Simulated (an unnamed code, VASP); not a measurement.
P5C in VASP and in the unnamed code

```xyz
6
Lattice="4.4945 0.0000 0.0000 -2.2472 3.8923 0.0000 0.0000 0.0000 5.0652" Properties=species:S:1:pos:R:3 pbc="T T T"
P     2.2472    0.0000    2.5326
P     1.1236    1.9462    2.5326
P    -1.1236    1.9462    2.5326
P     0.0000    2.5949    0.0000
P     2.2472    1.2974    0.0000
C     0.0000    0.0000    0.0000
```

Change from the starting cell: species swapped into the DyCo5 type (P6/mmm, No. 191).

Alike in both runs: functional PBE; k mesh 6 × 6 × 4; occupations gaussian, width 0.1 eV; collinear spin.

The unnamed code relaxed the structure, and its values are those at the end. VASP's run is a single point on that final structure, the one shown.

|  | VASP | unnamed code |
| --- | --- | --- |
| version | VASP 6.6.1 | unnamed code |
| potentials or method | VASP PAW PBE potentials, release 64 (P, C) | scalar-relativistic, plane waves, PAW |
| plane-wave cutoff (eV) | 520 | 420 |
| valence electrons in the cell | 29 | 29 |

VASP gave:

| Item | Value |
| --- | --- |
| gap on the k mesh at the Fermi level (eV) | none |
| pressure (GPa) | -0.2 |
| net moment per atom (μB) | 0.12 |
| size of the moment on the site where the two differ most (μB) | 0.34 |

Question: What did the unnamed code give for the same quantities?

Answer: gap on the k mesh at the Fermi level (eV): none; pressure (GPa): 0.1; net moment per atom (μB): 0.12; size of the moment on the site where the two differ most (μB): 0.53.

Site moments also hang on the region over which each program counts them. A gap of «none» marks a metal or a gap that the smearing closes.

Cost of the runs:

|  | VASP | unnamed code |
| --- | --- | --- |
| wall time | not given | 130 s |
| run on | 1 core | 1 thread |
| processor | AMD EPYC 7R43 (Zen 3) | Arm Neoverse V1 |
| launch command | `mpirun -np 1 vasp_std > vasp.out` | `dft run input.yaml --threads 1 --pin off --max-ram 2560MiB --backend cpu --events-out ev --progress --plain --runs-dir out` |

Each run was timed once on a shared host, so it is rough. The unnamed code's time covers its whole relaxation, of 13 steps. The unnamed code was a development build. These times show the scale of the cost.
